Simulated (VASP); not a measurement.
Here is a VASP 6.6.1 calculation.

The input INCAR:

```
PREC = Accurate ; ENCUT = 520
EDIFF = 1E-8 ; ISMEAR = 0
SIGMA = 0.01 ; LREAL = False
LASPH = True ; NELM = 100
ALGO = Normal ; ISIF = 2
LWAVE = False ; LCHARG = False
GGA = PS ; NBANDS = 16
IBRION = 8 ; NSW = 1
LEPSILON = True
```

Contents of KPOINTS:

```
regular mesh
0
Gamma
  9 9 9
```

File POSCAR:

```
Be3N2
1.0
    1.4261225851      0.8233722584      4.8900220028
   -1.4261225851      0.8233722584      4.8900220028
    0.0000000000     -1.6467445168      4.8900220028
Be N
3 2
Direct
    0.8591763251      0.8591763251      0.8591763251
    0.3175093932      0.3175093932      0.3175093932
    0.0889098129      0.0889098129      0.0889098129
    0.2041000954      0.2041000954      0.2041000954
    0.7084043733      0.7084043733      0.7084043733
```

Potentials or basis: VASP PAW PBE potentials, release 64 (Be, N).

Launch:

```console
$ cat potpaw_PBE.64/Be/POTCAR potpaw_PBE.64/N/POTCAR > POTCAR
$ mpirun -np 1 vasp_std > vasp.out
```

Problem. Predict the electronic dielectric tensor (diagonal).

Solution. 4.66, 4.66, 5.19.

Problem. Estimate the Born charges (mean of the diagonal).

Solution. Be +1.64, +1.87, +1.66; N -2.41, -2.75 e.

Problem. Estimate the highest phonon frequency at Γ.

Solution. 917 cm⁻¹.

Born effective charge tensors (e):
atom 1, Be
```
1.67 0.00 0.00
0.00 1.67 0.00
0.00 0.00 1.58
```
atom 2, Be
```
1.71 0.00 0.00
0.00 1.71 0.00
0.00 0.00 2.18
```
atom 3, Be
```
1.68 0.00 0.00
0.00 1.68 0.00
0.00 0.00 1.63
```
atom 4, N
```
-2.15  0.00  0.00
 0.00 -2.15  0.00
 0.00  0.00 -2.94
```
atom 5, N
```
-2.91  0.00  0.00
 0.00 -2.91  0.00
 0.00  0.00 -2.45
```

Caveat: the cell stands under pressure or tension, which shifts response properties.

Cost: the PBEsol phonon run behind this took 48 min (wall time) on one MPI rank of AMD EPYC 9R45 (Zen 5). The host was shared with other jobs, which can slow a run.
